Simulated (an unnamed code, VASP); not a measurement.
## Ca2PF6 in VASP and in the unnamed code

The input INCAR:

```
SYSTEM = Ca2PF6
PREC     = Accurate       ! precision mode
ENCUT    = 1350           ! plane-wave cutoff, eV
EDIFF    = 1E-6           ! SCF threshold, eV
ISMEAR   = -1             ! smearing method
SIGMA    = 0.0329         ! smearing width, eV
LREAL    = .FALSE.        ! projectors in reciprocal space
LASPH    = .TRUE.         ! aspherical terms in the spheres
NELM     = 120            ! most SCF steps
ALGO     = Normal         ! electronic algorithm
ISIF     = 2              ! what is computed and relaxed
LWAVE    = .FALSE.        ! write WAVECAR
LCHARG   = .TRUE.         ! write CHGCAR
GGA      = PE             ! functional
LELF     = .TRUE.         ! ELF
LVHAR    = .TRUE.       
NBANDS   = 44             ! bands
GGA_COMPAT= .FALSE.
```

File KPOINTS:

```
regular mesh
0
G
  4 4 4
  0 0 0
```

Contents of POSCAR:

```
Ca2PF6
1.0
    2.9091390000      5.0387720000      0.0000000000
   -2.9091390000      5.0387720000      0.0000000000
    0.0000000000      0.0000000000      4.5710470000
P F Ca
1 6 2
Direct
    0.0000000000      0.0000000000      0.0000000000
    0.1360000000      0.7280000000      0.2000000000
    0.1360000000      0.1360000000      0.2000000000
    0.7280000000      0.1360000000      0.2000000000
    0.8640000000      0.2720000000      0.8000000000
    0.2720000000      0.8640000000      0.8000000000
    0.8640000000      0.8640000000      0.8000000000
    0.3333300000      0.3333400000      0.6900000000
    0.6666700000      0.6666600000      0.3100000000
```

Input for the unnamed code:

```yaml
crystal:
  lattice:
    - [2.909139, 5.038772, 0.0]
    - [-2.909139, 5.038772, 0.0]
    - [0.0, 0.0, 4.571047]
  atoms:
    - { symbol: P, position: [0.0, 0.0, 0.0] }
    - { symbol: F, position: [0.136, 0.728, 0.2] }
    - { symbol: F, position: [0.136, 0.136, 0.2] }
    - { symbol: F, position: [0.728, 0.136, 0.2] }
    - { symbol: F, position: [0.864, 0.272, 0.8] }
    - { symbol: F, position: [0.272, 0.864, 0.8] }
    - { symbol: F, position: [0.864, 0.864, 0.8] }
    - { symbol: Ca, position: [0.33333, 0.33334, 0.69] }
    - { symbol: Ca, position: [0.66667, 0.66666, 0.31] }
  symmetry: { tolerance: 0.0003 }
kpoints:
  mp_grid: { grid: [4, 4, 4], shift: [0, 0, 0] }
magnetization:
  spin_polarized: false
scf:
  occupations: { method: fermi_dirac, width: 0.0329 }
hamiltonian:
  pseudopotentials: { kind: paw }
  xc: pbe
basis:
  ecutwfc: 420
output:
  forces: true
  stress: true
  eigenvalues: true
  write_density: true
  write_potential: true
  elf: true
  volumetric_format: npy
```

Alike in both runs: task single point; functional PBE; k mesh 4 × 4 × 4; occupations fermi-dirac, width 0.0329 eV; no spin polarisation.

```csv
,VASP,unnamed code
version,VASP 6.6.1,unnamed code
potentials or method,"VASP PAW PBE potentials, release 64 (P, F_h, Ca_sv)",PAW plane waves
plane-wave cutoff (eV),1350,420
valence electrons in the cell,67,67
```

VASP gave:

```
gap on the k mesh at the Fermi level (eV) : none
pressure (GPa)                            : 11.5
rms of the force components (eV/Å)        : 0.487
```

Problem. What did the unnamed code give for the same quantities?

Solution. gap on the k mesh at the Fermi level (eV): none; pressure (GPa): 12.0; rms of the force components (eV/Å): 0.499.

Atom by atom the forces differ by 0.013 eV/Å (rms over components). A gap of «none» marks a metal or a gap that the smearing closes. The functional is the same, so the differences come from potentials, cutoffs and numerics. The unnamed code's warnings: structure snapped to symmetry.

Cost of the runs:

- unnamed code: 7.3 s of wall time on 1 thread of an Arm Neoverse V1, started by `dft run input.yaml --threads 1 --pin off --max-ram 2560MiB --backend cpu --events-out ev --progress --plain --runs-dir out`.

Each time is that of a single run on a shared host, so it is rough. A time includes anything else that the run computed. The unnamed code was a development build.
